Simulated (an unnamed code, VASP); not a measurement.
# Rb2Cd: VASP beside the unnamed code

Contents of INCAR:

```
SYSTEM = Rb2Cd
PREC     = Accurate       ! precision mode
ENCUT    = 600            ! plane-wave cutoff, eV
EDIFF    = 1E-7           ! SCF threshold, eV
ISMEAR   = 0              ! smearing method
SIGMA    = 0.1            ! smearing width, eV
LREAL    = .FALSE.        ! projectors in reciprocal space
LASPH    = .TRUE.         ! aspherical terms in the spheres
NELM     = 80             ! most SCF steps
ALGO     = Normal         ! electronic algorithm
ISIF     = 3              ! what is computed and relaxed
LWAVE    = .FALSE.        ! write WAVECAR
LCHARG   = .FALSE.        ! write CHGCAR
GGA      = PE             ! functional
IBRION   = 2              ! ionic algorithm
NSW      = 90             ! ionic steps
EDIFFG   = -0.04          ! ionic threshold
```

The input KPOINTS:

```
regular mesh
0
G
  4 4 4
  0 0 0
```

Contents of POSCAR:

```
Rb2Cd
1.0
    0.0000000000      4.7454637818      4.7454637818
    4.7454637818      0.0000000000      4.7454637818
    4.7454637818      4.7454637818      0.0000000000
Rb Cd
4 2
Direct
    0.6250000000      0.6250000000      0.6250000000
    0.1250000000      0.6250000000      0.6250000000
    0.6250000000      0.6250000000      0.1250000000
    0.6250000000      0.1250000000      0.6250000000
    0.0000000000      0.0000000000      0.0000000000
    0.2500000000      0.2500000000      0.2500000000
```

Input for the unnamed code:

```yaml
crystal:
  lattice:
    - [0.0, 4.7454637818, 4.7454637818]
    - [4.7454637818, 0.0, 4.7454637818]
    - [4.7454637818, 4.7454637818, 0.0]
  atoms:
    - { symbol: Rb, position: [0.625, 0.625, 0.625] }
    - { symbol: Rb, position: [0.125, 0.625, 0.625] }
    - { symbol: Rb, position: [0.625, 0.625, 0.125] }
    - { symbol: Rb, position: [0.625, 0.125, 0.625] }
    - { symbol: Cd, position: [0.0, 0.0, 0.0] }
    - { symbol: Cd, position: [0.25, 0.25, 0.25] }
basis:
  ecutwfc: 420
kpoints:
  mp_grid: { grid: [4, 4, 4] }
hamiltonian:
  xc: pbe
scf:
  occupations: { method: gaussian, width: 0.1 }
  lower_state_search: "off"
output:
  forces: true
  stress: true
  eigenvalues: true
relax:
  adjacent_minimum: "off"
  f_tol: 0.04
  max_steps: 70
  cell: { stress_tol: 0.4 }
```

Alike in both runs: task relaxation of cell and atoms; functional PBE; k mesh 4 × 4 × 4; occupations gaussian, width 0.1 eV; no spin polarisation.

|  | VASP | unnamed code |
| --- | --- | --- |
| version | VASP 6.6.1 | unnamed code |
| potentials or method | VASP PAW PBE potentials, release 64 (Rb_sv, Cd), cutoff 600 eV | scalar-relativistic, plane waves, PAW |
| valence electrons in the cell | 60 | 76 |

The unnamed code gave:

| Item | Value |
| --- | --- |
| gap on the k mesh at the Fermi level, each at its own relaxed structure (eV) | none |
| relaxed volume (Å³/atom) | 73.81 |
| relaxed length of the cell vector where the two differ most in proportion (Å) | 8.556 |

Problem. Which values does VASP return?

Solution. gap on the k mesh at the Fermi level, each at its own relaxed structure (eV): none; relaxed volume (Å³/atom): 70.38; relaxed length of the cell vector where the two differ most in proportion (Å): 8.421.

A gap of «none» marks a metal or a gap that the smearing closes. VASP's potentials hold 60 valence electrons a cell and the unnamed code's 76, so a difference there can come from the potentials and not from the codes.

Noted on VASP's run: the volume moved by over 15 %.

Time and hardware:

- unnamed code: 40 s of wall time on 1 thread of an Intel Xeon 6975P-C (Granite Rapids), started by `dft run input.yaml --threads 1 --pin off --max-ram 2560MiB --backend cpu --events-out ev --progress --plain --runs-dir out`.

Each run was timed once on a shared host, so it is rough. The unnamed code's time covers its whole relaxation, of 11 steps. The unnamed code was a development build. These times show the scale of the cost.
